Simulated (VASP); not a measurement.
Write the native input for VASP 6.6.1 that does the following.

| Quantity | Value |
| --- | --- |
| Task | single point |
| Functional | r2SCAN |
| Potentials or basis | VASP PAW PBE potentials, release 64 (Ta_pv) |
| Cutoff | 520 eV |
| k mesh | 16 × 16 × 16 |
| Occupations | gaussian, width 0.1 eV |
| Spin | no spin polarisation |
| Dipole correction | no |
| Further INCAR settings | ALGO = Normal; EDIFF = 1e-07; NBANDS = 18 |

Crystal: Ta.

```
Ta
1.0
     3.37076    0.00000    0.00000
     0.00000    3.37076    0.00000
     0.00000    0.00000    3.22563
Ta
2
Cartesian
  0.0000 0.0000 0.0000
  1.6854 1.6854 1.6128
```

This cell differs from its parent crystal: biaxial strain in the a-b plane: +2.0 %, then relaxed in part.

These files were run (other wordings do the same):

POSCAR

```
Ta
1.0
    3.3707580209      0.0000000000      0.0000000000
    0.0000000000      3.3707580209      0.0000000000
    0.0000000000      0.0000000000      3.2256343952
Ta
2
Direct
    0.0000000000      0.0000000000      0.0000000000
    0.5000000000      0.5000000000      0.5000000000
```

INCAR.step1

```
PREC = Accurate
ENCUT = 520
ISMEAR = 0
SIGMA = 0.1
LREAL = False
LASPH = True
NELM = 100
NBANDS = 18
GGA = PE
ALGO = Normal
EDIFF = 1E-4
LWAVE = True
LCHARG = False
```

INCAR.step2

```
PREC = Accurate
ENCUT = 520
EDIFF = 1E-7
ISMEAR = 0
SIGMA = 0.1
LREAL = False
LASPH = True
NELM = 100
ALGO = Normal
ISIF = 2
LWAVE = False
LCHARG = True
METAGGA = R2SCAN
LMIXTAU = True
LELF = True
LVHAR = True
NBANDS = 18
ISTART = 1
```

KPOINTS

```
regular mesh
0
Gamma
  16 16 16
```

Potentials or basis: VASP PAW PBE potentials, release 64 (Ta_pv).

Run with:

```sh
$ cat potpaw_PBE.64/Ta_pv/POTCAR > POTCAR
$ cp INCAR.step1 INCAR
$ mpirun -np 1 vasp_std > vasp.out
$ cp INCAR.step2 INCAR
$ mpirun -np 1 vasp_std > vasp.out
```

It gave:

```
Pressure               : -2.2 GPa
Band gap on the k mesh : zero (bands 11 and 12 overlap by 2.70 eV)
```

Caveat: the cell differs from its parent crystal (biaxial strain in the a-b plane: +2.0 %, then relaxed in part); the PAW data sets were made with another functional, which shifts forces and pressure a little; spin-orbit coupling is left out, which moves the levels of the heavy elements.

Wall time 19 min on 1 thread of Intel Xeon 8259CL (shared host), peak memory 0.33 GiB.
